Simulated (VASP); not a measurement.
# CdTe (Cmcm) in VASP: elastic constants with RPBE+D3(BJ)

Aim: the elastic constants of CdTe with RPBE+D3(BJ).

Program: VASP 6.6.1. These are calculated values, not measurements. Logs are shortened: lines on timing, memory, paths and dates and some standing lists are left out, and cuts for length are marked.

## 1. The cell of the first run

The structure is orthorhombic, space group Cmcm (No. 63). Conventional cell: a = 6.131 Å, b = 6.189 Å, c = 6.091 Å, α = 90.00°, β = 90.00°, γ = 90.00°. Cd (site symmetry m2m) has 6 Te at 3.03 to 3.16 Å and 10 Cd at 4.11 to 4.36 Å within 4.4 Å. Within 4.0 Å of Te (site symmetry m2m) lie 6 Cd at 3.03 to 3.16 Å.

## 2. Elastic constants, RPBE+D3(BJ)

File INCAR:

```
SYSTEM = CdTe
PREC = Accurate
ENCUT = 600
EDIFF = 1E-8
ISMEAR = -1
SIGMA = 0.1
LREAL = .False.
LASPH = .True.
NELM = 60
ALGO = Normal
ISIF = 3
LWAVE = .False.
LCHARG = .True.
GGA = RP
IVDW = 12
IBRION = 6
NFREE = 2
POTIM = 0.015
NSW = 1
```

File KPOINTS:

```
regular mesh
0
Gamma
  5 5 4
  0 0 0
```

File POSCAR:

```
CdTe
1.0
    3.0652910000     -3.0946090000      0.0000000000
    3.0652910000      3.0946090000      0.0000000000
    0.0000000000      0.0000000000      6.0906520000
Cd Te
2 2
Direct
    0.2770300000      0.7229700000      0.7500000000
    0.7229700000      0.2770300000      0.2500000000
    0.7661370000      0.2338630000      0.7500000000
    0.2338630000      0.7661370000      0.2500000000
```

Potentials or basis: VASP PAW PBE potentials, release 64 (Cd, Te).

Started as:

```bash
$ cat potpaw_PBE.64/Cd/POTCAR potpaw_PBE.64/Te/POTCAR > POTCAR
$ mpirun -np 1 vasp_std > vasp.out
```

OUTCAR:

```text
SYSTEM = CdTe
   PREC = Accurate
   ENCUT = 600
   EDIFF = 1E-8
   ISMEAR = -1
   LREAL = .False.
   LASPH = .True.
   NELM = 60
   ISIF = 3
   GGA = RP
   IVDW = 12
   IBRION = 6
   NFREE = 2
   POTIM = 0.015
   NSW = 1
 IVDW          = 12

 ion  position               nearest neighbor table
   1  0.277  0.723  0.750-   3 3.03   4 3.06   4 3.06   3 3.07   3 3.07   3 3.16
   2  0.723  0.277  0.250-   4 3.03   3 3.06   3 3.06   4 3.07   4 3.07   4 3.16
   3  0.766  0.234  0.750-   1 3.03   2 3.06   2 3.06   1 3.07   1 3.07   1 3.16
   4  0.234  0.766  0.250-   2 3.03   1 3.06   1 3.06   2 3.07   2 3.07   2 3.16

  LATTYP: Found a base centered orthorhombic cell.
 ALAT       =     6.1305820000
 B/A-ratio  =     1.0095645079
 C/A-ratio  =     0.9934867522

  Lattice vectors:

 A1 = (   3.0652910000,  -3.0946090000,   0.0000000000)
 A2 = (   3.0652910000,   3.0946090000,   0.0000000000)
 A3 = (   0.0000000000,   0.0000000000,   6.0906520000)

Analysis of symmetry for initial positions (statically):
=====================================================================
 Subroutine PRICEL returns:
 Original cell was already a primitive cell.

 Routine SETGRP: Setting up the symmetry group for a
 base centered orthorhombic supercell.

 Subroutine GETGRP returns: Found  8 space group operations
 (whereof  4 operations were pure point group operations)
 out of a pool of  8 trial point group operations.

The static configuration has the point symmetry C_2h.
 The point group associated with its full space group is D_2h.

Analysis of symmetry for dynamics (positions and initial velocities):
=====================================================================
 Subroutine PRICEL returns:
 Original cell was already a primitive cell.

 Routine SETGRP: Setting up the symmetry group for a
 base centered orthorhombic supercell.

 Subroutine GETGRP returns: Found  8 space group operations
 (whereof  4 operations were pure point group operations)
 out of a pool of  8 trial point group operations.

The dynamic configuration has the point symmetry C_2h.
 The point group associated with its full space group is D_2h.

 Subroutine INISYM returns: Found  8 space group operations
 (whereof  4 operations are pure point group operations),
 and found     1 'primitive' translations

----------------------------------------------------------------------------------------

                                     Primitive cell

  volume of cell :     115.5504

  direct lattice vectors                    reciprocal lattice vectors
     3.065291000 -3.094609000  0.000000000     0.163116650 -0.161571300  0.000000000
     3.065291000  3.094609000  0.000000000     0.163116650  0.161571300  0.000000000
     0.000000000  0.000000000  6.090652000     0.000000000  0.000000000  0.164186035

  length of vectors
     4.355756396  4.355756396  6.090652000     0.229591652  0.229591652  0.164186035

  position of ions in fractional coordinates (direct lattice)
     0.277030000  0.722970000  0.750000000
     0.722970000  0.277030000  0.250000000
     0.766137000  0.233863000  0.750000000
     0.233863000  0.766137000  0.250000000

  ion indices of the primitive-cell ions
   primitive index   ion index
                 1           1
                 2           2
                 3           3
                 4           4

----------------------------------------------------------------------------------------

 KPOINTS: regular mesh

Automatic generation of k-mesh.
 Grid dimensions read from file:
 generate k-points for:    5    5    4

 Generating k-lattice:

  Cartesian coordinates                     Fractional coordinates (reciprocal lattice)
[... 85 lines left out ...]
   GGA     = RP    functional components
   LHFCALC =     F    Hartree Fock is set to
   AEXX    =    0.0000 exact exchange contribution
   IVDW    =    12    specifies the selected vdW correction
   LEPSILON=     F    determine dielectric tensor
   LRPA    =     F    only Hartree local field effects (RPA)
 finite differences with symmetry
 non-spin polarized calculation
  energy-cutoff  :      600.00
  volume of cell :      115.55
 maximum number of plane-waves:      3880
   NGX = 17   NGY = 17   NGZ = 25

--------------------------------------- Ionic step        1  -------------------------------------------

 number of electron      35.9999989 magnetization

 Free energy of the ion-electron system (eV)
  ---------------------------------------------------
  ext. energy  EPLUGINS =         0.00000000
  ---------------------------------------------------
  free energy    TOTEN  =        -7.46113456 eV

  energy without entropy =       -7.40843821  energy(sigma->0) =       -7.43478639

------------------------ aborting loop because EDIFF is reached ----------------------------------------

 Edisp (eV)   -6.97094

 E8    (eV) :    -4.4763
[... 111 lines left out ...]
  FREE ENERGIE OF THE ION-ELECTRON SYSTEM (eV)
  ---------------------------------------------------
  free  energy   TOTEN  =       -14.5680211295 eV

  energy  without entropy=      -14.5171362420  energy(sigma->0) =      -14.54257869

[... ionic steps 4 to 22 ...]

--------------------------------------- Ionic step       23  -------------------------------------------

 number of electron      35.9999988 magnetization

------------------------ aborting loop because EDIFF is reached ----------------------------------------
[... 79 lines left out ...]
--------------------------------------- Ionic step       25  -------------------------------------------

 number of electron      35.9999989 magnetization

 Free energy of the ion-electron system (eV)
  ---------------------------------------------------
  ext. energy  EPLUGINS =         0.00000000
  ---------------------------------------------------
  free energy    TOTEN  =        -7.46076787 eV

  energy without entropy =       -7.40808147  energy(sigma->0) =       -7.43442467

 E-fermi :   3.9450     XC(G=0):  -9.5180

 val. band max:        3.9181495522   @ k =   0.4000  -0.0000   0.0000
 cond. band min:       3.9622762532   @ k =  -0.4000   0.4000   0.0000
 fundamental gap:      0.0441267010
 Fermi energy:         3.9449506909

 k-point     1 :       0.0000    0.0000    0.0000
  band No.  band energies     occupation
      1      -7.5624      2.00000
      2      -6.7594      2.00000
      3      -4.4207      2.00000
      4      -4.4062      2.00000
      5      -4.3921      2.00000
      6      -4.3709      2.00000
[... 589 lines left out ...]
     21       7.9594      0.00000
     22       7.9940      0.00000

 [... further k-points ...]

------------------------ aborting loop because EDIFF is reached ----------------------------------------

 Edisp (eV)   -6.97099

 E8    (eV) :    -4.4763
[... 27 lines left out ...]
  FREE ENERGIE OF THE ION-ELECTRON SYSTEM (eV)
  ---------------------------------------------------
  free  energy   TOTEN  =       -14.4317530964 eV

  energy  without entropy=      -14.3790666965  energy(sigma->0) =      -14.40540990

 INTERNAL STRAIN TENSORS FROM STRAINED CELLS
 ============================================

 INTERNAL STRAIN TENSOR FOR ION    1 for displacements in x,y,z  (eV/Angst):
          X           Y           Z          XY          YZ          ZX
  --------------------------------------------------------------------------------
  x     0.00000     0.00000     0.00000     0.07037     0.00000     0.00000
  y     0.31578    -2.85777     0.73089    -0.00002    -0.00004     0.00000
  z    -0.00000    -0.00000     0.00000     0.00000     0.24663     0.00000

 INTERNAL STRAIN TENSORS FROM DISPLACED ATOMS
 ============================================

 INTERNAL STRAIN TENSOR FOR ION    1 for displacements in x,y,z  (eV/Angst):
          X           Y           Z          XY          YZ          ZX
  --------------------------------------------------------------------------------
  x     0.00000     0.00000     0.00000     0.13234     0.00000     0.00000
  y     0.31441    -2.78800     0.74203     0.00000     0.00000     0.00000
  z     0.00000     0.00000    -0.00000     0.00000     0.25331     0.00000

 INTERNAL STRAIN TENSOR FOR ION    4 for displacements in x,y,z  (eV/Angst):
          X           Y           Z          XY          YZ          ZX
  --------------------------------------------------------------------------------
  x     0.00000     0.00000     0.00000     0.09453     0.00000     0.00000
  y     0.01475    -2.70685    -1.44367     0.00000     0.00000     0.00000
  z     0.00000     0.00000     0.00000     0.00000    -0.54540     0.00000

 Eigenvectors and eigenvalues of the dynamical matrix
 ----------------------------------------------------

   1 f  =    3.037850 THz    19.087372 2PiTHz  101.331757 cm-1    12.563531 meV
             X         Y         Z           dx          dy          dz
      3.065291  1.380010  4.567989     0.000000   -0.000000   -0.273187
      3.065291 -1.380010  1.522663    -0.000000    0.000000    0.273187
      3.065291 -1.647180  4.567989    -0.000000    0.000000   -0.652203
      3.065291  1.647180  1.522663     0.000000   -0.000000    0.652203
[... 71 lines left out ...]
  12 f/i=    0.007615 THz     0.047848 2PiTHz    0.254016 cm-1     0.031494 meV
             X         Y         Z           dx          dy          dz
      3.065291  1.380010  4.567989     0.000000   -0.485731    0.000000
      3.065291 -1.380010  1.522663     0.000000   -0.485731    0.000000
      3.065291 -1.647180  4.567989     0.000000   -0.513873    0.000000
      3.065291  1.647180  1.522663     0.000000   -0.513873    0.000000

--------------------------------------------------------------------------------------------------------

 ELASTIC MODULI CONTR FROM IONIC RELAXATION (kBar)
 Direction    XX          YY          ZZ          XY          YZ          ZX
 --------------------------------------------------------------------------------
 XX          -5.3250     24.7082    -25.4866     -0.0000      0.0000      0.0000
 YY          24.7082   -197.8237     70.5201     -0.0000     -0.0000      0.0000
 ZZ         -25.4866     70.5201   -149.3835     -0.0000      0.0000      0.0000
 XY          -0.0000     -0.0000     -0.0000     -0.4243     -0.0000      0.0000
 YZ           0.0000     -0.0000      0.0000     -0.0000     -2.1694      0.0000
 ZX           0.0000      0.0000      0.0000      0.0000      0.0000      0.0000
 --------------------------------------------------------------------------------

 TOTAL ELASTIC MODULI (kBar)
 Direction    XX          YY          ZZ          XY          YZ          ZX
 --------------------------------------------------------------------------------
 XX         687.0167    162.3122    135.5282     -0.0000      0.0000      0.0000
 YY         162.3122    418.5333    244.2471     -0.0000     -0.0000      0.0000
 ZZ         135.5282    244.2471    547.5206     -0.0000      0.0000      0.0000
 XY          -0.0000     -0.0000     -0.0000    157.1532     -0.0000      0.0000
 YZ           0.0000     -0.0000      0.0000     -0.0000    181.9250      0.0000
 ZX           0.0000      0.0000      0.0000      0.0000      0.0000    187.2256
 --------------------------------------------------------------------------------
```

Wall time 28 min (1 thread of AMD EPYC 9755, shared host); peak memory 0.42 GiB.

Results:

```yaml
Voigt_bulk_modulus: 17 GPa
Highest_phonon_frequency_at_Γ_LO-TO_splitting_left_out: 101 cm⁻¹
Dispersion_energy_per_atom: -1.743 eV
```

Phonon frequencies in cm⁻¹ (negative: imaginary):
| q point | frequencies |
| --- | --- |
| (0.000, 0.000, 0.000) | 0 0 0 29 30 43 72 80 82 82 90 101 |

Elastic tensor in Voigt notation (GPa, in the Cartesian axes of the cell as first typed):
```
56  3  1  0  0  0
 3 29 11  0  0  0
 1 11 42  0  0  0
 0  0  0 18  0  0
 0  0  0  0 19  0
 0  0  0  0  0 16
```

Clamped-ion elastic tensor (GPa):
```
56  1  3  0  0  0
 1 49  4  0  0  0
 3  4 57  0  0  0
 0  0  0 18  0  0
 0  0  0  0 19  0
 0  0  0  0  0 16
```

Note on the elastic constants: the cell is under a tension of 13.0 GPa (a pressure of −13.0 GPa), the mean of the first three numbers on the first "in kB" line of OUTCAR. VASP's IBRION = 6 tables leave the pressure out of the nine constants of the upper-left block (C11, C12, …, C33). This is a convention, and it matters only for a stressed cell: the moduli and the test of stability need the slopes of stress against strain, which include it. So 13.0 GPa was taken from those nine, and the others, such as C44, are unchanged. That makes C11 56 GPa in place of 69, and the Voigt bulk modulus 17 GPa in place of 30. The table in the OUTCAR excerpt is as VASP printed it.

Caveat: the cell is under stress, which shifts elastic constants; three body term missing; the PAW data sets were made with another functional, which shifts forces and pressure a little; spin-orbit coupling is left out, which moves the levels of the heavy elements.
